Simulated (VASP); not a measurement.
# PtSe2 (P-3m1) in VASP: further runs, part 3 of 3

VASP 6.6.1. Earlier steps stand in the parts before.

## 6. Single point, r2SCAN

This run uses another cell than the first one, of 16.24 Å³/atom.

POSCAR reads:

```
PtSe2
1.0
    3.6277167969      0.0000000000      0.0000000000
   -1.8138583985      3.1416949039      0.0000000000
    0.0000000000      0.0000000000      4.2734987503
Pt Se
1 2
Direct
    0.0000000000      0.0000000000      0.0000000000
    0.6666666667      0.3333333333      0.7095966075
    0.3333333333      0.6666666667      0.2904033925
```

INCAR.step1 reads:

```
SYSTEM = PtSe2
  PREC = Accurate
  ENCUT = 520
  ISMEAR = 0
  SIGMA = 0.1
  LREAL = .False.
  LASPH = .True.
  NELM = 100
  NBANDS = 18
  GGA = PE
  ALGO = Normal
  EDIFF = 1E-4
  LWAVE = .True.
  LCHARG = .False.
```

INCAR.step2 reads:

```
SYSTEM = PtSe2
  PREC = Accurate
  ENCUT = 520
  EDIFF = 1E-6
  ISMEAR = 0
  SIGMA = 0.1
  LREAL = .False.
  LASPH = .True.
  NELM = 100
  ALGO = Normal
  ISIF = 2
  LWAVE = .False.
  LCHARG = .False.
  METAGGA = R2SCAN
  LMIXTAU = .True.
  NBANDS = 18
  ISTART = 1
```

KPOINTS reads:

```
regular mesh
0
Gamma
  12 12 10
  0 0 0
```

Potentials or basis: VASP PAW PBE potentials, release 64 (Pt, Se).

Run with:

```
$ cat potpaw_PBE.64/Pt/POTCAR potpaw_PBE.64/Se/POTCAR > POTCAR
$ cp INCAR.step1 INCAR
$ mpirun -np 1 vasp_std > vasp.out
$ cp INCAR.step2 INCAR
$ mpirun -np 1 vasp_std > vasp.out
```

OUTCAR:

```text
SYSTEM = PtSe2
   PREC = Accurate
   ENCUT = 520
   EDIFF = 1E-6
   ISMEAR = 0
   LREAL = .False.
   LASPH = .True.
   NELM = 100
   ISIF = 2
   METAGGA = R2SCAN
   ISTART = 1

 ion  position               nearest neighbor table
   1  0.000  0.000  0.000-   2 2.43   3 2.43   2 2.43   3 2.43   2 2.43   3 2.43
   2  0.667  0.333  0.710-   1 2.43   1 2.43   1 2.43   3 2.76   3 2.76   3 2.76
   3  0.333  0.667  0.290-   1 2.43   1 2.43   1 2.43   2 2.76   2 2.76   2 2.76

  LATTYP: Found a hexagonal cell.
 ALAT       =     3.6277167969
 C/A-ratio  =     1.1780133317

  Lattice vectors:

 A1 = (   3.6277167969,   0.0000000000,   0.0000000000)
 A2 = (  -1.8138583985,   3.1416949039,   0.0000000000)
 A3 = (   0.0000000000,   0.0000000000,   4.2734987503)

Analysis of symmetry for initial positions (statically):
=====================================================================
 Subroutine PRICEL returns:
 Original cell was already a primitive cell.

 Routine SETGRP: Setting up the symmetry group for a
 hexagonal supercell.

[... 166 lines left out ...]

  energy without entropy =      -80.46736798  energy(sigma->0) =      -80.46832278

 E-fermi :   9.4136     XC(G=0): -12.6567

 val. band max:        9.4006511420   @ k =   0.0000   0.1667   0.4000
 cond. band min:       9.4477144554   @ k =   0.0000   0.4167   0.4000
 fundamental gap:      0.0470633134
 Fermi energy:         9.4135511394

 k-point     1 :       0.0000    0.0000    0.0000
  band No.  band energies     occupation
      1      -8.8045      2.00000
      2      -3.4652      2.00000
      3       0.5760      2.00000
      4       1.7274      2.00000
      5       1.7274      2.00000
      6       4.7388      2.00000
[... 481 lines left out ...]
      5       2.6232      2.00000
      6       3.8498      2.00000
[... 10 lines left out ...]
     17      18.5119      0.00000
     18      19.4958      0.00000

 [... further k-points ...]

------------------------ aborting loop because EDIFF is reached ----------------------------------------

  FORCE on cell =-STRESS in cart. coord.  units (eV):
  Direction    XX          YY          ZZ          XY          YZ          ZX
  --------------------------------------------------------------------------------------
  -------------------------------------------------------------------------------------
  Total        9.2236343      9.2236343      9.1787283     -0.0000000      0.0000000      0.0000000
  in kB      303.4112585    303.4112585    301.9340789     -0.0000000      0.0000000      0.0000000
  external PRESSURE =     302.9188653 kB  Pullay stress =       0.0000000 kB

 VOLUME and BASIS-vectors are now :
 -----------------------------------------------------------------------------
  energy-cutoff  :      520.00
  volume of cell :       48.71
      direct lattice vectors                 reciprocal lattice vectors
     3.627716797  0.000000000  0.000000000     0.275655476  0.159149763  0.000000000
    -1.813858399  3.141694904  0.000000000     0.000000000  0.318299526  0.000000000
     0.000000000  0.000000000  4.273498750     0.000000000  0.000000000  0.234000302

 POSITION                                       TOTAL-FORCE (eV/Angst)
 -----------------------------------------------------------------------------------
      0.00000      0.00000      0.00000        -0.000000      0.000000     -0.000000
      1.81386      1.04723      3.03246         0.000000      0.000000     -0.032484
     -0.00000      2.09446      1.24104        -0.000000      0.000000      0.032484
 -----------------------------------------------------------------------------------
    total drift:                               -0.000000     -0.000000      0.000000

  FREE ENERGIE OF THE ION-ELECTRON SYSTEM (eV)
  ---------------------------------------------------
  free  energy   TOTEN  =       -80.4692775903 eV

  energy  without entropy=      -80.4673679761  energy(sigma->0) =      -80.46832278
```

Run time: 8.9 min. Hardware: 1 thread of Oxide Virtual Turin-like, shared host; peak memory 0.25 GiB.

What came out:

- Free energy: -80.4693 eV
- Pressure: 30.3 GPa
- Largest force: 0.032 eV/Å
- Band gap on the k mesh: zero (bands 11 and 12 overlap by 0.90 eV)

Forces on the atoms (eV/Å):
```
Pt   0.000  0.000  0.000
Se   0.000  0.000 -0.032
Se   0.000  0.000  0.032
```

Stress tensor (GPa, compression positive):
```
30.34  0.00  0.00
 0.00 30.34  0.00
 0.00  0.00 30.19
```

Caveat: the cell stands under pressure; the PAW data sets were made with another functional, which shifts forces and pressure a little; spin-orbit coupling is left out, which moves the levels of the heavy elements.

## 7. Single point, r2SCAN

This run uses another cell than the first one, of 17.69 Å³/atom.

POSCAR reads:

```
PtSe2
1.0
    3.6859504597      0.0000000000      0.0000000000
   -1.8429752298      3.1921267352      0.0000000000
    0.0000000000      0.0000000000      4.5102611220
Pt Se
1 2
Direct
    0.0000000000      0.0000000000      0.0000000000
    0.6666666667      0.3333333333      0.7205456217
    0.3333333333      0.6666666667      0.2794543783
```

INCAR.step1 reads:

```
SYSTEM = PtSe2
ALGO     = Normal         ! electronic algorithm
EDIFF    = 1E-4           ! SCF threshold, eV
ENCUT    = 520            ! plane-wave cutoff, eV
GGA      = PE             ! functional
ISMEAR   = 0              ! smearing method
LASPH    = .TRUE.         ! aspherical terms in the spheres
LCHARG   = .FALSE.        ! write CHGCAR
LREAL    = .FALSE.        ! projectors in reciprocal space
LWAVE    = .TRUE.         ! write WAVECAR
NBANDS   = 18             ! bands
NELM     = 80             ! most SCF steps
PREC     = Accurate       ! precision mode
SIGMA    = 0.1            ! smearing width, eV
```

INCAR.step2 reads:

```
SYSTEM = PtSe2
ALGO     = Normal         ! electronic algorithm
EDIFF    = 1E-7           ! SCF threshold, eV
ENCUT    = 520            ! plane-wave cutoff, eV
ISIF     = 2              ! what is computed and relaxed
ISMEAR   = 0              ! smearing method
ISTART   = 1            
LASPH    = .TRUE.         ! aspherical terms in the spheres
LCHARG   = .FALSE.        ! write CHGCAR
LMIXTAU  = .TRUE.       
LREAL    = .FALSE.        ! projectors in reciprocal space
LWAVE    = .FALSE.        ! write WAVECAR
METAGGA  = R2SCAN         ! meta-GGA
NBANDS   = 18             ! bands
NELM     = 80             ! most SCF steps
PREC     = Accurate       ! precision mode
SIGMA    = 0.1            ! smearing width, eV
```

KPOINTS reads:

```
k-points
0
G
  12 12 10
  0 0 0
```

Run with:

```
$ cat potpaw_PBE.64/Pt/POTCAR potpaw_PBE.64/Se/POTCAR > POTCAR
$ cp INCAR.step1 INCAR
$ mpirun -np 1 vasp_std > vasp.out
$ cp INCAR.step2 INCAR
$ mpirun -np 1 vasp_std > vasp.out
```

Run time: 19 min. Hardware: 1 thread of Oxide Virtual Turin-like, shared host; peak memory 0.26 GiB.

Results (log left out):

- Free energy: -81.0666 eV
- Pressure: 15.2 GPa
- Largest force: 0.024 eV/Å
- Band gap on the k mesh: zero (bands 11 and 12 overlap by 0.67 eV)

Forces on the atoms (eV/Å):
```
Pt   0.000  0.000  0.000
Se   0.000  0.000 -0.024
Se   0.000  0.000  0.024
```

Stress tensor (GPa, compression positive):
```
15.20  0.00  0.00
 0.00 15.20  0.00
 0.00  0.00 15.08
```

Levels at points of the mesh, in eV from the Fermi level:
| k point | band 8 | band 9 | band 10 | band 11 | band 12 | band 13 | band 14 | band 15 |
| --- | --- | --- | --- | --- | --- | --- | --- | --- |
| (0.00, 0.00, 0.00) | -2.95 | -1.27 | -1.27 | 0.67 | 0.67 | 0.95 | 3.30 | 5.23 |
| (0.50, 0.00, 0.00) | -3.93 | -3.86 | -3.83 | -3.37 | 0.46 | 3.08 | 5.80 | 6.87 |
| (0.00, 0.00, 0.50) | -3.33 | -2.45 | -2.45 | -1.81 | 2.73 | 2.73 | 5.53 | 6.71 |
| (0.50, 0.00, 0.50) | -3.95 | -3.61 | -2.87 | -1.21 | 0.19 | 1.84 | 5.29 | 6.03 |

Caveat: the cell stands under pressure; the PAW data sets were made with another functional, which shifts forces and pressure a little; spin-orbit coupling is left out, which moves the levels of the heavy elements.

## 8. Overview

```tsv
task	cell	k mesh	smearing	gap on the mesh (eV)	pressure (GPa)	largest force (eV/Å)
relaxation of the atoms	atoms relaxed from a = 3.606, b = 3.606, c = 5.647 Å, angles 90.0, 90.0, 120.0°, 3 atoms, atomic positions A	12 × 12 × 6	gaussian 0.02 eV	0.42	5.5	0.01
single point	a = 3.730, b = 3.730, c = 5.050 Å, angles 90.0, 90.0, 120.0°, 3 atoms, atomic positions B	12 × 12 × 6	gaussian 0.02 eV	none	3.1	0.02
single point	a = 3.540, b = 3.540, c = 4.032 Å, angles 90.0, 90.0, 120.0°, 3 atoms, atomic positions C	12 × 12 × 10	gaussian 0.1 eV	none	60.6	0.04
single point	a = 3.717, b = 3.717, c = 4.709 Å, angles 90.0, 90.0, 120.0°, 3 atoms, atomic positions D	12 × 12 × 8	gaussian 0.1 eV	none	8.1	0.02
single point	a = 3.628, b = 3.628, c = 4.273 Å, angles 90.0, 90.0, 120.0°, 3 atoms, atomic positions E	12 × 12 × 10	gaussian 0.1 eV	none	30.3	0.03
single point	a = 3.686, b = 3.686, c = 4.510 Å, angles 90.0, 90.0, 120.0°, 3 atoms, atomic positions F	12 × 12 × 10	gaussian 0.1 eV	none	15.2	0.02
```

Alike in all rows: level r2SCAN; potentials or basis VASP PAW PBE potentials, release 64 (Pt, Se); no spin polarisation; cutoff (eV) 520.

Caveats: the PAW data sets were made with another functional, which shifts forces and pressure a little; spin-orbit coupling is left out, which moves the levels of the heavy elements; the cell stands under pressure (at least some runs).

Total energies depend on the potentials used, so only differences within one code and one set of settings carry meaning.

The gap in the log of VASP goes by the Fermi energy; the results here count the filled bands.